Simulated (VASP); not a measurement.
# TiTe (Pm-3m) in VASP: electric field gradients with PBE

Aim: the electric field gradients of TiTe with PBE.

Everything below comes from runs of VASP 6.6.1. Logs are shortened: lines on timing, memory, paths and dates and some standing lists are left out, and cuts for length are marked.

## (1) The cell of the first run

It takes space group Pm-3m (No. 221, cubic). The conventional cell has a = 3.631 Å, b = 3.631 Å, c = 3.631 Å, α = 90.00°, β = 90.00°, γ = 90.00°. Ti (site symmetry m-3m) has 8 Te at 3.14 Å and 6 Ti at 3.63 Å within 4.1 Å. Within 4.1 Å of Te (site symmetry m-3m) lie 8 Ti at 3.14 Å and 6 Te at 3.63 Å.

## (2) Electric field gradients, PBE

Input file INCAR:

```
PREC     = Accurate       # precision mode
ENCUT    = 400            # plane-wave cutoff, eV
EDIFF    = 1E-8           # SCF threshold, eV
ISMEAR   = -1             # smearing method
SIGMA    = 0.05           # smearing width, eV
LREAL    = F              # projectors in reciprocal space
LASPH    = T              # aspherical terms in the spheres
NELM     = 120            # most SCF steps
ALGO     = Normal         # electronic algorithm
ISIF     = 2              # what is computed and relaxed
LWAVE    = F              # write WAVECAR
LCHARG   = F              # write CHGCAR
GGA      = PE             # functional
LEFG     = T            
NBANDS   = 16             # bands
GGA_COMPAT= F
```

Input file KPOINTS:

```
regular mesh
0
Gamma
  7 7 7
```

Input file POSCAR:

```
TiTe
1.0
    3.6310931200      0.0000000000      0.0000000000
    0.0000000000      3.6310931200      0.0000000000
    0.0000000000      0.0000000000      3.6310931200
Ti Te
1 1
Direct
    0.0000000000      0.0000000000      0.0000000000
    0.5000000000      0.5000000000      0.5000000000
```

Potentials or basis: VASP PAW PBE potentials, release 64 (Ti_sv, Te).

The run is started by

```sh
> cat potpaw_PBE.64/Ti_sv/POTCAR potpaw_PBE.64/Te/POTCAR > POTCAR
> mpirun -np 1 vasp_std > vasp.out
```

OUTCAR:

```text
PREC = Accurate
   ENCUT = 400
   EDIFF = 1E-8
   ISMEAR = -1
   LREAL = F
   LASPH = T
   NELM = 120
   ISIF = 2
   GGA = PE

 ion  position               nearest neighbor table
   1  0.000  0.000  0.000-   2 3.14   2 3.14   2 3.14   2 3.14   2 3.14   2 3.14   2 3.14   2 3.14

   2  0.500  0.500  0.500-   1 3.14   1 3.14   1 3.14   1 3.14   1 3.14   1 3.14   1 3.14   1 3.14

  LATTYP: Found a simple cubic cell.
 ALAT       =     3.6310931200

  Lattice vectors:

 A1 = (   3.6310931200,   0.0000000000,   0.0000000000)
 A2 = (   0.0000000000,   3.6310931200,   0.0000000000)
 A3 = (   0.0000000000,   0.0000000000,   3.6310931200)

Analysis of symmetry for initial positions (statically):
=====================================================================
 Subroutine PRICEL returns:
 Original cell was already a primitive cell.

 Routine SETGRP: Setting up the symmetry group for a
 simple cubic supercell.

 Subroutine GETGRP returns: Found 48 space group operations
 (whereof 48 operations were pure point group operations)
 out of a pool of 48 trial point group operations.

The static configuration has the point symmetry O_h .

Analysis of symmetry for dynamics (positions and initial velocities):
=====================================================================
 Subroutine PRICEL returns:
 Original cell was already a primitive cell.

 Routine SETGRP: Setting up the symmetry group for a
 simple cubic supercell.

 Subroutine GETGRP returns: Found 48 space group operations
 (whereof 48 operations were pure point group operations)
 out of a pool of 48 trial point group operations.

The dynamic configuration has the point symmetry O_h .

 Subroutine INISYM returns: Found 48 space group operations
 (whereof 48 operations are pure point group operations),
 and found     1 'primitive' translations

----------------------------------------------------------------------------------------

                                     Primitive cell

  volume of cell :      47.8754

  direct lattice vectors                    reciprocal lattice vectors
     3.631093120  0.000000000  0.000000000     0.275399161  0.000000000  0.000000000
     0.000000000  3.631093120  0.000000000     0.000000000  0.275399161  0.000000000
     0.000000000  0.000000000  3.631093120     0.000000000  0.000000000  0.275399161

[... 120 lines left out ...]
  ext. energy  EPLUGINS =         0.00000000
  ---------------------------------------------------
  free energy    TOTEN  =       -11.53251228 eV

  energy without entropy =      -11.51658604  energy(sigma->0) =      -11.52454916

 E-fermi :   8.1618     XC(G=0): -10.4328

 val. band max:        8.1602385203   @ k =   0.4286   0.2857   0.2857
 cond. band min:       8.2386429679   @ k =   0.2857   0.2857   0.2857
 fundamental gap:      0.0784044476
 Fermi energy:         8.1617578950

 k-point     1 :       0.0000    0.0000    0.0000
  band No.  band energies     occupation
      1     -49.4788      2.00000
      2     -25.7164      2.00000
      3     -25.7164      2.00000
      4     -25.7164      2.00000
      5      -4.8267      2.00000
      6       7.0654      2.00000
[... 357 lines left out ...]
      3     -25.7433      2.00000
      4     -25.7433      2.00000
      5      -2.0982      2.00000
      6       3.6380      2.00000
[... 8 lines left out ...]
     15      11.1593      0.00000
     16      11.3308      0.00000

------------------------ aborting loop because EDIFF is reached ----------------------------------------

  FORCE on cell =-STRESS in cart. coord.  units (eV):
  Direction    XX          YY          ZZ          XY          YZ          ZX
  --------------------------------------------------------------------------------------
  -------------------------------------------------------------------------------------
  Total       -3.3389473     -3.3389473     -3.3389473      0.0000000     -0.0000000     -0.0000000
  in kB     -111.7398265   -111.7398265   -111.7398265      0.0000000     -0.0000000     -0.0000000
  external PRESSURE =    -111.7398265 kB  Pullay stress =       0.0000000 kB

 VOLUME and BASIS-vectors are now :
 -----------------------------------------------------------------------------
  energy-cutoff  :      400.00
  volume of cell :       47.88
      direct lattice vectors                 reciprocal lattice vectors
     3.631093120  0.000000000  0.000000000     0.275399161  0.000000000  0.000000000
     0.000000000  3.631093120  0.000000000     0.000000000  0.275399161  0.000000000
     0.000000000  0.000000000  3.631093120     0.000000000  0.000000000  0.275399161

 POSITION                                       TOTAL-FORCE (eV/Angst)
 -----------------------------------------------------------------------------------
      0.00000      0.00000      0.00000         0.000000      0.000000      0.000000
      1.81555      1.81555      1.81555         0.000000      0.000000      0.000000
 -----------------------------------------------------------------------------------
    total drift:                               -0.000000      0.000000      0.000000

  FREE ENERGIE OF THE ION-ELECTRON SYSTEM (eV)
  ---------------------------------------------------
  free  energy   TOTEN  =       -11.5325122759 eV

  energy  without entropy=      -11.5165860384  energy(sigma->0) =      -11.52454916

 Electric field gradients (V/A^2)
---------------------------------------------------------------------
 ion       V_xx      V_yy      V_zz      V_xy      V_xz      V_yz
---------------------------------------------------------------------
   1       0.000     0.000     0.000     0.000    -0.000    -0.000
   2      -0.000     0.000    -0.000    -0.000     0.000     0.000
---------------------------------------------------------------------

 Electric field gradients after diagonalization (V/A^2)
 (convention: |V_zz| > |V_xx| > |V_yy|)
----------------------------------------------------------------------
 ion       V_xx      V_yy      V_zz     asymmetry (V_yy - V_xx)/ V_zz
----------------------------------------------------------------------
   1       0.000     0.000     0.000      -0.386
   2       0.000    -0.000    -0.000       0.140
----------------------------------------------------------------------

           NMR quadrupolar parameters

 Cq : quadrupolar parameter    Cq=e*Q*V_zz/h
 eta: asymmetry parameters     (V_yy - V_xx)/ V_zz
 Q  : nuclear electric quadrupole moment in mb (millibarn)
----------------------------------------------------------------------
 ion       Cq(MHz)       eta       Q (mb)
----------------------------------------------------------------------
   1       0.000      -0.386       1.000
   2      -0.000       0.140       1.000
----------------------------------------------------------------------
```

OSZICAR:

```text
N       E                     dE             d eps       ncg     rms          rms(c)
DAV:   1     0.119138565220E+03    0.11914E+03   -0.75056E+03   640   0.930E+02
DAV:   2    -0.542772724205E+01   -0.12457E+03   -0.12102E+03   768   0.274E+02
DAV:   3    -0.130784612898E+02   -0.76507E+01   -0.75495E+01   912   0.671E+01
DAV:   4    -0.132577365188E+02   -0.17928E+00   -0.17910E+00   760   0.973E+00
DAV:   5    -0.132637859533E+02   -0.60494E-02   -0.60494E-02   936   0.168E+00    0.922E+00
DAV:   6    -0.119761865138E+02    0.12876E+01   -0.12829E+01   680   0.284E+01    0.542E+00
DAV:   7    -0.115715404605E+02    0.40465E+00   -0.24133E+00   680   0.144E+01    0.256E+00
DAV:   8    -0.115560287039E+02    0.15512E-01   -0.48769E-01   696   0.510E+00    0.119E+00
DAV:   9    -0.115337213347E+02    0.22307E-01   -0.55570E-02   728   0.230E+00    0.500E-01
DAV:  10    -0.115325371555E+02    0.11842E-02   -0.56663E-03   800   0.602E-01    0.225E-01
DAV:  11    -0.115326374648E+02   -0.10031E-03   -0.12292E-04   744   0.981E-02    0.639E-02
DAV:  12    -0.115325191245E+02    0.11834E-03   -0.48897E-04   848   0.165E-01    0.436E-02
DAV:  13    -0.115325136529E+02    0.54716E-05   -0.22289E-05   736   0.430E-02    0.241E-02
DAV:  14    -0.115325124551E+02    0.11977E-05   -0.74861E-07   872   0.704E-03    0.444E-03
DAV:  15    -0.115325121039E+02    0.35126E-06   -0.10142E-06   720   0.944E-03    0.106E-03
DAV:  16    -0.115325122036E+02   -0.99723E-07   -0.24082E-08   712   0.153E-03    0.735E-04
DAV:  17    -0.115325122743E+02   -0.70641E-07   -0.15286E-09   408   0.344E-04    0.167E-04
DAV:  18    -0.115325122759E+02   -0.16785E-08   -0.32376E-10   368   0.157E-04
   1 F= -.11532512E+02 E0= -.11524549E+02  d E =-.159262E-01
```

Run time: 12 s. Hardware: 1 thread of Intel Xeon Platinum 8488C (Sapphire Rapids), shared host; peak memory 0.14 GiB.

What came out:

- Free energy: -11.5325 eV
- Pressure: -11.2 GPa
- Band gap on the k mesh: zero (band 9 reaches 8.84 eV, above the bottom of band 10 at 7.07 eV)

Levels at points of the mesh, in eV from the Fermi level:
| k point | band 7 | band 8 | band 9 | band 10 | band 11 | band 12 |
| --- | --- | --- | --- | --- | --- | --- |
| (0.00, 0.00, 0.00) | -1.10 | -1.10 | -1.09 | -1.09 | 0.85 | 0.85 |

Caveat: without QUAD_EFG the Cq values of the log hold for a quadrupole moment of 1 mb, not for the nuclei; spin-orbit coupling is left out, which moves the levels of the heavy elements.
